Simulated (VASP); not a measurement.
A run of VASP 6.6.1 is set up as follows.

Contents of INCAR:

```
SYSTEM = Al5Ga3N8
  PREC = Accurate
  ENCUT = 520
  EDIFF = 1E-6
  ISMEAR = -1
  SIGMA = 0.05
  LREAL = .False.
  LASPH = .True.
  NELM = 120
  ALGO = Normal
  ISIF = 2
  LWAVE = .False.
  LCHARG = .False.
  GGA = PS
  NBANDS = 61
  GGA_COMPAT = .False.
```

KPOINTS

```
Automatic mesh
0
Gamma
  6 6 1
  0 0 0
```

POSCAR

```
Al5Ga3N8
1.0
    3.1827460000      0.0000000000      0.0000000000
   -1.5913730000      2.7563390000      0.0000000000
    0.0000000000      0.0000000000     20.2511300000
Ga Al N
3 5 8
Direct
    0.6666670000      0.3333330000      0.1279540000
    0.6666670000      0.3333330000      0.3840190000
    0.3333330000      0.6666670000      0.2559860000
    0.6666670000      0.3333330000      0.6340350000
    0.6666670000      0.3333330000      0.8803960000
    0.3333330000      0.6666670000      0.5108550000
    0.3333330000      0.6666670000      0.7572150000
    0.3333330000      0.6666670000      0.0035760000
    0.3333330000      0.6666670000      0.0963600000
    0.3333330000      0.6666670000      0.3524260000
    0.3333330000      0.6666670000      0.6036390000
    0.3333330000      0.6666670000      0.8499990000
    0.6666670000      0.3333330000      0.2243930000
    0.6666670000      0.3333330000      0.4804580000
    0.6666670000      0.3333330000      0.7268190000
    0.6666670000      0.3333330000      0.9731800000
```

Potentials or basis: VASP PAW PBE potentials, release 64 (Ga_d, Al, N).

Launch:

```sh
$ cat potpaw_PBE.64/Ga_d/POTCAR potpaw_PBE.64/Al/POTCAR potpaw_PBE.64/N/POTCAR > POTCAR
$ mpirun -np 1 vasp_std > vasp.out
```

**Question.** What does it give for the pressure?

**Answer.** -5.0 GPa.

**Question.** What does it give for the band gap on the k mesh?

**Answer.** 2.60 eV.

**Question.** Predict the largest force.

**Answer.** 0.687 eV/Å.

Forces on the atoms (eV/Å):
```
Ga   0.000  0.000  0.170
Ga   0.000  0.000  0.061
Ga   0.000  0.000  0.017
Al   0.000  0.000 -0.550
Al   0.000  0.000 -0.552
Al   0.000  0.000 -0.687
Al   0.000  0.000 -0.552
Al   0.000  0.000 -0.646
N    0.000  0.000  0.058
N    0.000  0.000 -0.039
N    0.000  0.000  0.563
N    0.000  0.000  0.551
N    0.000  0.000 -0.022
N    0.000  0.000  0.523
N    0.000  0.000  0.552
N    0.000  0.000  0.555
```

Caveat: the PAW data sets were made with another functional, which shifts forces and pressure a little.

Timing: the PBEsol single point behind this (16 atoms in its input) took 1.8 min of wall time on one MPI rank of Intel Xeon (Emerald Rapids). The host was shared with other jobs, which can slow a run.
